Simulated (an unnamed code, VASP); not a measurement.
One calculation of Al2InN3, two programs

The input INCAR:

```
SYSTEM = Al2InN3
PREC = Accurate
ENCUT = 520
EDIFF = 1E-6
ISMEAR = 0
SIGMA = 0.01
LREAL = .False.
LASPH = .True.
NELM = 60
ALGO = Normal
ISIF = 2
LWAVE = .False.
LCHARG = .True.
GGA = PE
LELF = .True.
LVHAR = .True.
NBANDS = 26
```

KPOINTS

```
Automatic mesh
0
Gamma
  8 8 8
  0 0 0
```

File POSCAR:

```
Al2InN3
1.0
   -1.5868257293      4.7974272698      2.2603879753
    1.5868257293     -4.7974272698      2.2603879753
    1.5868257293      4.7974272698     -2.2603879753
Al N In
2 3 1
Direct
    0.6716146606      1.0011716692      0.6704429914
    0.3307286779      0.0011716692      0.3295570086
    0.4578117915      0.2745205120      0.1832912795
    0.0912292325      0.2745205120      0.8167087205
    0.6957414195      0.1957414195      0.5000000000
    0.0028742180      0.0028742180      0.0000000000
```

Input for the unnamed code:

```yaml
crystal:
  lattice:
    - [-1.5868257293, 4.7974272698, 2.2603879753]
    - [1.5868257293, -4.7974272698, 2.2603879753]
    - [1.5868257293, 4.7974272698, -2.2603879753]
  atoms:
    - { symbol: Al, position: [0.6716146606, 1.0011716692, 0.6704429914] }
    - { symbol: "N", position: [0.4578117915, 0.274520512, 0.1832912795] }
    - { symbol: Al, position: [0.3307286779, 0.0011716692, 0.3295570086] }
    - { symbol: "N", position: [0.0912292325, 0.274520512, 0.8167087205] }
    - { symbol: In, position: [0.002874218, 0.002874218, 0.0] }
    - { symbol: "N", position: [0.6957414195, 0.1957414195, 0.5] }
kpoints:
  mp_grid: { grid: [8, 8, 8] }
hamiltonian:
  xc: pbe
scf:
  occupations: { method: fixed }
  n_extra_bands: 5
output:
  forces: true
  stress: true
  eigenvalues: true
```

Alike in both runs: task single point; functional PBE; k mesh 8 × 8 × 8; no spin polarisation.

|  | VASP | unnamed code |
| --- | --- | --- |
| version | VASP 6.6.1 | unnamed code |
| potentials or method | VASP PAW PBE potentials, release 64 (Al, N, In_d) | plane waves, PAW |
| plane-wave cutoff (eV) | 520 | 420 |
| occupations | gaussian, width 0.01 eV | fixed |
| valence electrons in the cell | 34 | 34 |

|  | VASP | unnamed code | unnamed code less VASP |
| --- | --- | --- | --- |
| gap on the k mesh at the Fermi level (eV) | 1.95 | 1.96 | +0.006 |
| pressure (GPa) | 11.7 | 11.8 | +0.05 |
| rms of the force components (eV/Å) | 0.059 | 0.053 | -0.0061 |

Time and hardware:

- unnamed code: 7.8 s of wall time on 2 threads of an Arm Neoverse V1, started by `dft run input.yaml --threads 2 --pin off --max-ram 3686MiB --backend cpu --events-out ev --progress --plain --runs-dir out`.

Each time is that of a single run on a shared host, so it is rough. A time includes anything else that the run computed. The unnamed code was a development build. These times show the scale of the cost.
